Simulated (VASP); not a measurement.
# Pt (Fm-3m) in VASP: electric field gradients with PBEsol

Aim: the electric field gradients of Pt with PBEsol.

Program: VASP 6.6.1. These are calculated values, not measurements. Logs are shortened: lines on timing, memory, paths and dates and some standing lists are left out, and cuts for length are marked.

### Step 1. The cell of the first run

It takes space group Fm-3m (No. 225, cubic). Conventional cell: a = 3.922 Å, b = 3.922 Å, c = 3.922 Å, α = 90.00°, β = 90.00°, γ = 90.00°. Pt (site symmetry m-3m) has 12 Pt at 2.77 Å within 3.7 Å.

### Step 2. Electric field gradients, PBEsol

Contents of INCAR:

```
PREC = Accurate
ENCUT = 400
EDIFF = 1E-8
ISMEAR = -1
SIGMA = 0.05
LREAL = False
LASPH = True
NELM = 120
ALGO = Normal
ISIF = 2
LWAVE = False
LCHARG = False
GGA = PS
LEFG = True
NBANDS = 11
GGA_COMPAT = False
```

Contents of KPOINTS:

```
regular mesh
0
Gamma
  14 14 14
```

Contents of POSCAR:

```
Pt
1.0
    0.0000000000      1.9609000000      1.9609000000
    1.9609000000      0.0000000000      1.9609000000
    1.9609000000      1.9609000000      0.0000000000
Pt
1
Direct
    0.0000000000      0.0000000000      0.0000000000
```

Potentials or basis: VASP PAW PBE potentials, release 64 (Pt).

Launch:

```sh
$ cat potpaw_PBE.64/Pt/POTCAR > POTCAR
$ mpirun -np 1 vasp_std > vasp.out
```

OUTCAR:

```text
PREC = Accurate
   ENCUT = 400
   EDIFF = 1E-8
   ISMEAR = -1
   LREAL = False
   LASPH = True
   NELM = 120
   ISIF = 2
   GGA = PS

 ion  position               nearest neighbor table
   1  0.000  0.000  0.000-

  LATTYP: Found a face centered cubic cell.
 ALAT       =     3.9218000000

  Lattice vectors:

 A1 = (   0.0000000000,   1.9609000000,   1.9609000000)
 A2 = (   1.9609000000,   0.0000000000,   1.9609000000)
 A3 = (   1.9609000000,   1.9609000000,   0.0000000000)

Analysis of symmetry for initial positions (statically):
=====================================================================
 Subroutine PRICEL returns:
 Original cell was already a primitive cell.

 Routine SETGRP: Setting up the symmetry group for a
 face centered cubic supercell.

 Subroutine GETGRP returns: Found 48 space group operations
 (whereof 48 operations were pure point group operations)
 out of a pool of 48 trial point group operations.

The static configuration has the point symmetry O_h .

Analysis of symmetry for dynamics (positions and initial velocities):
=====================================================================
 Subroutine PRICEL returns:
 Original cell was already a primitive cell.

 Routine SETGRP: Setting up the symmetry group for a
 face centered cubic supercell.

 Subroutine GETGRP returns: Found 48 space group operations
 (whereof 48 operations were pure point group operations)
 out of a pool of 48 trial point group operations.

The dynamic configuration has the point symmetry O_h .

 Subroutine INISYM returns: Found 48 space group operations
 (whereof 48 operations are pure point group operations),
 and found     1 'primitive' translations

----------------------------------------------------------------------------------------

                                     Primitive cell

  volume of cell :      15.0798

  direct lattice vectors                    reciprocal lattice vectors
     0.000000000  1.960900000  1.960900000    -0.254984956  0.254984956  0.254984956
     1.960900000  0.000000000  1.960900000     0.254984956 -0.254984956  0.254984956
     1.960900000  1.960900000  0.000000000     0.254984956  0.254984956 -0.254984956

  length of vectors
     2.773131374  2.773131374  2.773131374     0.441646899  0.441646899  0.441646899

  position of ions in fractional coordinates (direct lattice)
     0.000000000  0.000000000  0.000000000

  ion indices of the primitive-cell ions
   primitive index   ion index
                 1           1

----------------------------------------------------------------------------------------

 KPOINTS: regular mesh

Automatic generation of k-mesh.
 Grid dimensions read from file:
 generate k-points for:   14   14   14

 Generating k-lattice:

  Cartesian coordinates                     Fractional coordinates (reciprocal lattice)
    -0.018213211  0.018213211  0.018213211     0.071428571  0.000000000  0.000000000
     0.018213211 -0.018213211  0.018213211     0.000000000  0.071428571  0.000000000
     0.018213211  0.018213211 -0.018213211     0.000000000  0.000000000  0.071428571

  Length of vectors
     0.031546207  0.031546207  0.031546207

  Shift w.r.t. Gamma in fractional coordinates (k-lattice)
     0.000000000  0.000000000  0.000000000

 Subroutine IBZKPT returns following result:
 ===========================================

 Found    104 irreducible k-points:

 Following reciprocal coordinates:
            Coordinates               Weight
  0.000000  0.000000  0.000000      1.000000
  0.071429  0.000000  0.000000      8.000000
  0.142857  0.000000  0.000000      8.000000
  0.214286  0.000000  0.000000      8.000000
  0.285714  0.000000  0.000000      8.000000
  0.357143  0.000000  0.000000      8.000000
[... 16 lines left out ...]
  0.214286  0.142857  0.000000     24.000000
  0.285714  0.142857  0.000000     24.000000
 [... further k-points ...]
   k-points           NKPTS =    104   k-points in BZ     NKDIM =    104   number of bands    NBANDS=     11
   number of dos      NEDOS =    301   number of ions     NIONS =      1
   total plane-waves  NPLWV =   5832
   dimension x,y,z NGX =    18 NGY =   18 NGZ =   18
   dimension x,y,z NGXF=    36 NGYF=   36 NGZF=   36
   ions per type =               1
   NGX,Y,Z   is equivalent  to a cutoff of  10.79, 10.79, 10.79 a.u.
   NGXF,Y,Z  is equivalent  to a cutoff of  21.58, 21.58, 21.58 a.u.
 SYSTEM =  unknown system
   PREC   = accura    normal or accurate (medium, high low for compatibility)
   ISTART =      0    job   : 0-new  1-cont  2-samecut
   ICHARG =      2    charge: 1-file 2-atom 10-const
   ISPIN  =      1    spin polarized calculation?
   LNONCOLLINEAR =      F non collinear calculations
   LSORBIT =      F    spin-orbit coupling
   LASPH  =      T    aspherical Exc in radial PAW
   ENCUT  =  400.0 eV  29.40 Ry    5.42 a.u.   4.52  4.52  4.52*2*pi/ulx,y,z
   NELM   =    120;   NELMIN=  2; NELMDL= -5     # of ELM steps
   EDIFF  = 0.1E-07   stopping-criterion for ELM
   LREAL  =      F    real-space projection
   EDIFFG = 0.1E-06   stopping-criterion for IOM
   NSW    =      0    number of steps for IOM
   IBRION =     -1    ionic relax: 0-MD 1-quasi-New 2-CG
   NFREE  =      0    steps in history (QN), initial steepest desc. (CG)
   ISIF   =      2    stress and relaxation
   ISYM   =      2    0-nonsym 1-usesym 2-fastsym
   POTIM  = 0.5000    time-step for ionic-motion
   TEBEG  =    0.0;   TEEND  =   0.0 temperature during run
   PSTRESS=    0.0 pullay stress
   NELECT =      10.0000    total number of electrons
   NUPDOWN=      -1.0000    fix difference up-down
   EMIN   =  10.00;   EMAX   =-10.00  energy-range for DOS
   EFERMI =   0.00;   METHOD = LEGACY
   ISMEAR =    -1;   SIGMA  =   0.05  broadening in eV -4-tet -1-fermi 0-gaus
   EFERMI_NEDOS =   21; number of points for ismear=-14 and -15
   IALGO  =     38    algorithm
   IMIX   =      4    mixing-type and parameters
     AMIX     =   0.40;   BMIX     =  1.00
     AMIX_MAG =   1.60;   BMIX_MAG =  1.00
  volume/ion in A,a.u.               =      15.08       101.76
  Fermi-wavevector in a.u.,A,eV,Ry     =   1.427609  2.697791 27.729605  2.038068
  Thomas-Fermi vector in A             =   2.547760
   LORBIT       =      0    0 simple, 1 ext, 2 COOP (PROOUT), +10 PAW based schemes
   GGA     = PS    functional components
   LHFCALC =     F    Hartree Fock is set to
   AEXX    =    0.0000 exact exchange contribution
   IVDW    =     0    specifies the selected vdW correction
   LEPSILON=     F    determine dielectric tensor
   LRPA    =     F    only Hartree local field effects (RPA)
 non-spin polarized calculation
  energy-cutoff  :      400.00
  volume of cell :       15.08
 maximum number of plane-waves:       290
   NGX =  9   NGY =  9   NGZ =  9

 number of electron      10.0000005 magnetization

 Free energy of the ion-electron system (eV)
  ---------------------------------------------------
  ext. energy  EPLUGINS =         0.00000000
  ---------------------------------------------------
  free energy    TOTEN  =        -6.97759603 eV

  energy without entropy =       -6.96384585  energy(sigma->0) =       -6.97072094

 E-fermi :  11.0880     XC(G=0): -13.6286

 val. band max:       11.0727180231   @ k =   0.5000   0.3571   0.0714
 cond. band min:      11.1030203747   @ k =   0.4286   0.1429   0.0000
 fundamental gap:      0.0303023516
 Fermi energy:        11.0879876932

 k-point     1 :       0.0000    0.0000    0.0000
  band No.  band energies     occupation
      1       0.8007      2.00000
      2       7.2918      2.00000
      3       7.2918      2.00000
      4       7.2918      2.00000
      5       9.4731      2.00000
      6       9.4731      2.00000
      7      25.7209      0.00000
      8      30.6812      0.00000
      9      30.6812      0.00000
     10      30.6812      0.00000
     11      35.9800      0.00000

 k-point     2 :       0.0714    0.0000    0.0000
  band No.  band energies     occupation
      1       1.0056      2.00000
      2       7.2004      2.00000
      3       7.3728      2.00000
      4       7.3728      2.00000
      5       9.4282      2.00000
      6       9.4282      2.00000
      7      26.0391      0.00000
      8      29.6435      0.00000
      9      30.9967      0.00000
     10      30.9967      0.00000
     11      37.0946      0.00000

 k-point     3 :       0.1429    0.0000    0.0000
  band No.  band energies     occupation
      1       1.5884      2.00000
      2       6.9919      2.00000
      3       7.5616      2.00000
      4       7.5616      2.00000
      5       9.3611      2.00000
      6       9.3611      2.00000
      7      26.8359      0.00000
      8      27.6940      0.00000
      9      31.8932      0.00000
     10      31.8932      0.00000
     11      36.7690      0.00000

 k-point     4 :       0.2143    0.0000    0.0000
  band No.  band energies     occupation
      1       2.4250      2.00000
      2       6.8615      2.00000
      3       7.6853      2.00000
      4       7.6853      2.00000
      5       9.4698      2.00000
      6       9.4698      2.00000
      7      25.5239      0.00000
      8      27.5079      0.00000
      9      33.1778      0.00000
     10      33.1778      0.00000
     11      34.8154      0.00000

 k-point     5 :       0.2857    0.0000    0.0000
  band No.  band energies     occupation
      1       3.2195      2.00000
      2       7.1566      2.00000
      3       7.6097      2.00000
      4       7.6097      2.00000
      5       9.8895      2.00000
      6       9.8895      2.00000
      7      23.1177      0.00000
      8      27.1205      0.00000
      9      33.5496      0.00000
     10      33.5496      0.00000
     11      34.9579      0.00000
[... 211 lines left out ...]
 k-point    21 :      -0.0714    0.0714    0.0000
  band No.  band energies     occupation
      1       1.3385      2.00000
      2       7.0349      2.00000
      3       7.4873      2.00000
      4       7.5352      2.00000
      5       9.2256      2.00000
      6       9.5174      2.00000
      7      26.5303      0.00000
      8      28.7320      0.00000
      9      30.7515      0.00000
     10      31.8499      0.00000
     11      37.5301      0.00000

 k-point    22 :       0.1429    0.1429    0.0000
  band No.  band energies     occupation
      1       1.8585      2.00000
      2       6.6351      2.00000
      3       7.8535      2.00000
      4       7.8535      2.00000
      5       8.7527      2.00000
      6       9.7535      2.00000
      7      27.3526      0.00000
      8      29.0300      0.00000
      9      30.5344      0.00000
     10      30.5344      0.00000
     11      38.3678      0.00000

 k-point    23 :       0.2143    0.1429    0.0000
  band No.  band energies     occupation
      1       2.5094      2.00000
      2       6.3592      2.00000
      3       7.9752      2.00000
      4       8.1164      2.00000
      5       8.6959      2.00000
      6       9.9160      2.00000
      7      27.5846      0.00000
      8      28.2075      0.00000
      9      30.2997      0.00000
     10      31.0038      0.00000
     11      35.8180      0.00000

 k-point    24 :       0.2857    0.1429    0.0000
  band No.  band energies     occupation
      1       3.3413      2.00000
      2       6.2166      2.00000
      3       7.6430      2.00000
      4       8.2227      2.00000
      5       9.3505      2.00000
      6      10.2422      2.00000
      7      25.2894      0.00000
      8      28.4114      0.00000
      9      29.9628      0.00000
     10      31.3327      0.00000
     11      35.3198      0.00000

 [... further k-points ...]

------------------------ aborting loop because EDIFF is reached ----------------------------------------

  FORCE on cell =-STRESS in cart. coord.  units (eV):
  Direction    XX          YY          ZZ          XY          YZ          ZX
  --------------------------------------------------------------------------------------
  -------------------------------------------------------------------------------------
  Total       -0.1212853     -0.1212853     -0.1212853     -0.0000000      0.0000000      0.0000000
  in kB      -12.8861301    -12.8861301    -12.8861301     -0.0000000      0.0000000      0.0000000
  external PRESSURE =     -12.8861301 kB  Pullay stress =       0.0000000 kB

 VOLUME and BASIS-vectors are now :
 -----------------------------------------------------------------------------
  energy-cutoff  :      400.00
  volume of cell :       15.08
      direct lattice vectors                 reciprocal lattice vectors
     0.000000000  1.960900000  1.960900000    -0.254984956  0.254984956  0.254984956
     1.960900000  0.000000000  1.960900000     0.254984956 -0.254984956  0.254984956
     1.960900000  1.960900000  0.000000000     0.254984956  0.254984956 -0.254984956

 POSITION                                       TOTAL-FORCE (eV/Angst)
 -----------------------------------------------------------------------------------
      0.00000      0.00000      0.00000         0.000000      0.000000      0.000000
 -----------------------------------------------------------------------------------
    total drift:                                0.000000     -0.000000     -0.000000

  FREE ENERGIE OF THE ION-ELECTRON SYSTEM (eV)
  ---------------------------------------------------
  free  energy   TOTEN  =        -6.9775960302 eV

  energy  without entropy=       -6.9638458504  energy(sigma->0) =       -6.97072094

 Electric field gradients (V/A^2)
---------------------------------------------------------------------
 ion       V_xx      V_yy      V_zz      V_xy      V_xz      V_yz
---------------------------------------------------------------------
   1      -0.000    -0.000    -0.000    -0.000    -0.000    -0.000
---------------------------------------------------------------------

 Electric field gradients after diagonalization (V/A^2)
 (convention: |V_zz| > |V_xx| > |V_yy|)
----------------------------------------------------------------------
 ion       V_xx      V_yy      V_zz     asymmetry (V_yy - V_xx)/ V_zz
----------------------------------------------------------------------
   1       0.000     0.000    -0.001       0.000
----------------------------------------------------------------------

           NMR quadrupolar parameters

 Cq : quadrupolar parameter    Cq=e*Q*V_zz/h
 eta: asymmetry parameters     (V_yy - V_xx)/ V_zz
 Q  : nuclear electric quadrupole moment in mb (millibarn)
----------------------------------------------------------------------
 ion       Cq(MHz)       eta       Q (mb)
----------------------------------------------------------------------
   1      -0.000       0.000       1.000
----------------------------------------------------------------------
```

Wall time 23 s (1 thread of Intel Xeon (Emerald Rapids), shared host); peak memory 0.12 GiB.

What came out:

```yaml
Free_energy: -6.9776 eV
Pressure: -1.3 GPa
Band_gap_on_the_k_mesh: zero (bands 5 and 6 overlap by 2.23 eV)
Largest_electric_field_gradient_by_atom: under 0.05 V/Å² on every atom
```

Levels at points of the mesh, in eV from the Fermi level:
```
           k point  band 3  band 4  band 5  band 6  band 7  band 8
(0.00, 0.00, 0.00)   -3.80   -3.80   -1.61   -1.61   14.63   19.59
(0.50, 0.00, 0.00)   -3.85   -0.54    0.06    0.06    5.81   14.19
(0.50, 0.50, 0.00)    0.03    0.50    0.50    1.72    8.84   11.34
```

Caveat: the PAW data sets were made with another functional, which shifts forces and pressure a little; spin-orbit coupling is left out, which moves the levels of the heavy elements.

The gap in the log of VASP goes by the Fermi energy; the results here count the filled bands.